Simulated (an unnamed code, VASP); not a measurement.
# NaWF3: VASP beside the unnamed code

File INCAR:

```
  PREC = Accurate
  ENCUT = 520
  EDIFF = 1E-7
  ISMEAR = 0
  SIGMA = 0.1
  LREAL = False
  LASPH = True
  NELM = 150
  ALGO = Normal
  ISIF = 2
  LWAVE = False
  LCHARG = False
  ISPIN = 2
  MAGMOM = 0.02 3.43 0.55 0.55 0.55
  LORBIT = 11
  LMAXMIX = 4
  GGA = PE
  NBANDS = 33
```

KPOINTS

```
Automatic mesh
0
Gamma
  6 6 4
```

Contents of POSCAR:

```
NaWF3
1.0
    4.0998500400      0.0000000000      0.0000000000
   -2.0499250200      3.5505742900      0.0000000000
    0.0000000000      0.0000000000      5.3786779300
Na W F
1 1 3
Direct
    0.0000000000      0.0000000000      0.5000000000
    0.0000000000      0.0000000000      0.0000000000
    0.5000000000      0.0000000000      0.5000000000
    0.0000000000      0.5000000000      0.5000000000
    0.5000000000      0.5000000000      0.5000000000
```

Input for the unnamed code:

```yaml
crystal:
  lattice:
    - [4.09985004, 0.0, 0.0]
    - [-2.04992502, 3.55057429, 0.0]
    - [0.0, 0.0, 5.37867793]
  atoms:
    - { symbol: Na, position: [0.0, 0.0, 0.5] }
    - { symbol: W, position: [0.0, 0.0, 0.0] }
    - { symbol: F, position: [0.5, 0.0, 0.5] }
    - { symbol: F, position: [0.0, 0.5, 0.5] }
    - { symbol: F, position: [0.5, 0.5, 0.5] }
basis:
  ecutwfc: 420
kpoints:
  mp_grid: { grid: [6, 6, 4] }
hamiltonian:
  xc: pbe
scf:
  occupations: { method: gaussian, width: 0.1 }
  lower_state_search: "off"
output:
  forces: true
  stress: true
  eigenvalues: true
  populations: true
magnetization:
  spin_polarized: true
```

Alike in both runs: task single point; functional PBE; k mesh 6 × 6 × 4; occupations gaussian, width 0.1 eV; collinear spin.

|  | VASP | unnamed code |
| --- | --- | --- |
| version | VASP 6.6.1 | unnamed code |
| potentials or method | VASP PAW PBE potentials, release 64 (Na_pv, W_sv, F) | scalar-relativistic, plane waves, PAW |
| plane-wave cutoff (eV) | 520 | 420 |
| valence electrons in the cell | 42 | 44 |

The unnamed code gave:

- gap on the k mesh at the Fermi level (eV): none
- pressure (GPa): 17.5
- traceless stress, the component that is largest in VASP (GPa): -9.09
- net moment per atom (μB): 1.27
- size of the moment on the site where the two differ most (μB): 0.50

Q: What did VASP give for the same quantities?

A: gap on the k mesh at the Fermi level (eV): none; pressure (GPa): 16.8; traceless stress, the component that is largest in VASP (GPa): -7.22; net moment per atom (μB): 0.99; size of the moment on the site where the two differ most (μB): 0.01.

The net moments are unlike, so the other rows may belong to different states. Site moments also hang on the region over which each program counts them. A gap of «none» marks a metal or a gap that the smearing closes. VASP's potentials hold 42 valence electrons a cell and the unnamed code's 44, so a difference there can come from the potentials and not from the codes. The unnamed code's warnings: no starting moments.

Neither program's run includes spin-orbit coupling.

Cost of the runs:

|  | VASP | unnamed code |
| --- | --- | --- |
| wall time | not given | 5.7 s |
| run on | 1 core | 1 thread |
| processor | AMD EPYC 9R45 (Zen 5) | AMD EPYC 7B13 (Zen 3) |
| launch command | `mpirun -np 1 vasp_std > vasp.out` | `dft run input.yaml --threads 1 --pin off --max-ram 2560MiB --backend cpu --events-out ev --progress --plain --runs-dir out` |

Each time is that of a single run on a host shared with other jobs, which can slow it. A run may also have computed things that aren't shown. The unnamed code was a development build.
